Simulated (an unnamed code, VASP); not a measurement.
**Ca3SbP in VASP and in the unnamed code**

Contents of INCAR:

```
SYSTEM = Ca3SbP
ALGO = Normal
EDIFF = 1E-6
ENCUT = 520
GGA = CA
ISIF = 2
ISMEAR = 0
LASPH = .True.
LCHARG = .False.
LREAL = .False.
LWAVE = .False.
NBANDS = 28
NELM = 60
PREC = Accurate
SIGMA = 0.05
```

File KPOINTS:

```
k-points
0
Gamma
  6 6 6
  0 0 0
```

Contents of POSCAR:

```
Ca3SbP
1.0
    5.2952063624      0.0000000000      0.0000000000
    0.0000000000      5.2952063624      0.0000000000
    0.0000000000      0.0000000000      5.2952063624
Ca Sb P
3 1 1
Direct
   -0.0057413859      0.5000000000      0.5000000000
    0.4771498990      0.0000000000      0.5000000000
    0.4771498990      0.5000000000      0.0000000000
    0.0175527343      0.0000000000      0.0000000000
    0.4975610011      0.5000000000      0.5000000000
```

Input for the unnamed code:

```yaml
crystal:
  lattice:
    - [5.2952063624, 0.0, 0.0]
    - [0.0, 5.2952063624, 0.0]
    - [0.0, 0.0, 5.2952063624]
  atoms:
    - { symbol: Ca, position: [-0.0057413859, 0.5, 0.5] }
    - { symbol: Ca, position: [0.477149899, 0.0, 0.5] }
    - { symbol: Ca, position: [0.477149899, 0.5, 0.0] }
    - { symbol: Sb, position: [0.0175527343, 0.0, 0.0] }
    - { symbol: P, position: [0.4975610011, 0.5, 0.5] }
basis:
  ecutwfc: 420
kpoints:
  mp_grid: { grid: [6, 6, 6] }
hamiltonian:
  xc: lda
scf:
  occupations: { method: gaussian, width: 0.05 }
output:
  forces: true
  stress: true
  eigenvalues: true
  write_density: true
  write_potential: true
  elf: true
  volumetric_format: npy
```

Change from the starting cell: mode 1 frozen in at -0.120 Å, equal normal strain along x, y and z +0.0083.

Alike in both runs: task single point; functional LDA; k mesh 6 × 6 × 6; occupations gaussian, width 0.05 eV; no spin polarisation.

```csv
,VASP,unnamed code
version,VASP 6.6.1,unnamed code
potentials or method,"VASP PAW LDA potentials, release 64 (Ca_sv, Sb, P)","scalar-relativistic, plane waves, PAW"
plane-wave cutoff (eV),520,420
valence electrons in the cell,40,50
```

```csv
,VASP,unnamed code,unnamed code less VASP
gap on the k mesh at the Fermi level (eV),0.60,0.62,+0.010
least direct gap on the mesh (eV),0.60,0.62,+0.010
pressure (GPa),-0.8,-0.9,-0.15
"traceless stress, the component that is largest in VASP (GPa)",0.23,0.23,-0.001
rms of the force components (eV/Å),0.013,0.015,+0.0016
```

LDA's correlation is that of Perdew and Zunger in VASP and of Perdew and Wang (1992) in the unnamed code. Atom by atom the forces differ by 0.002 eV/Å (rms over components). VASP's potentials hold 40 valence electrons a cell and the unnamed code's 50, so a difference there can come from the potentials and not from the codes.

Neither program's run includes spin-orbit coupling.

Cost of the runs:

|  | VASP | unnamed code |
| --- | --- | --- |
| wall time | not given | 24 s |
| run on | 1 core | 1 thread |
| processor | virtual AMD Turin | Arm Neoverse V1 |
| launch command | `mpirun -np 1 vasp_std > vasp.out` | `dft run input.yaml --threads 1 --pin off --max-ram 2048MiB --backend cpu --events-out ev --progress --plain --runs-dir out` |

Each run was timed once on a host shared with other jobs, which can slow it. A run may also have computed things that aren't shown. The unnamed code was a development build.
